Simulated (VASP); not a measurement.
Input of a VASP 6.6.1 run:

File INCAR:

```
SYSTEM = AcSb3
PREC = Accurate
ENCUT = 520
EDIFF = 1E-6
ISMEAR = 0
SIGMA = 0.05
LREAL = .False.
LASPH = .True.
NELM = 100
ALGO = Normal
ISIF = 2
LWAVE = .False.
LCHARG = .False.
GGA = PS
NBANDS = 21
```

File KPOINTS:

```
Automatic mesh
0
Gamma
  6 6 6
  0 0 0
```

File POSCAR:

```
AcSb3
1.0
    4.8431119009      0.0000000000      0.0000000000
    0.0000000000      4.8431119009      0.0000000000
    0.0000000000      0.0000000000      4.8431119009
Ac Sb
1 3
Direct
    0.0000000000      0.0000000000      0.0000000000
    0.0000000000      0.5000000000      0.5000000000
    0.5000000000      0.5000000000      0.0000000000
    0.5000000000      0.0000000000      0.5000000000
```

Potentials or basis: VASP PAW PBE potentials, release 64 (Ac, Sb).

Launch:

```sh
$ cat potpaw_PBE.64/Ac/POTCAR potpaw_PBE.64/Sb/POTCAR > POTCAR
$ mpirun -np 1 vasp_std > vasp.out
```

(1) Estimate the band gap on the k mesh.

(2) Predict the pressure.

Results:

(1) zero (bands 13 and 14 overlap by 3.20 eV).

(2) 0.3 GPa.

Caveat: the PAW data sets were made with another functional, which shifts forces and pressure a little; spin-orbit coupling is left out, which moves the levels of the heavy elements.

Time and hardware: the PBEsol single point behind this (4 atoms in its input) took 40 s of wall time on one MPI rank of Intel Xeon Platinum 8488C (Sapphire Rapids). The host was shared, so the time is rough.
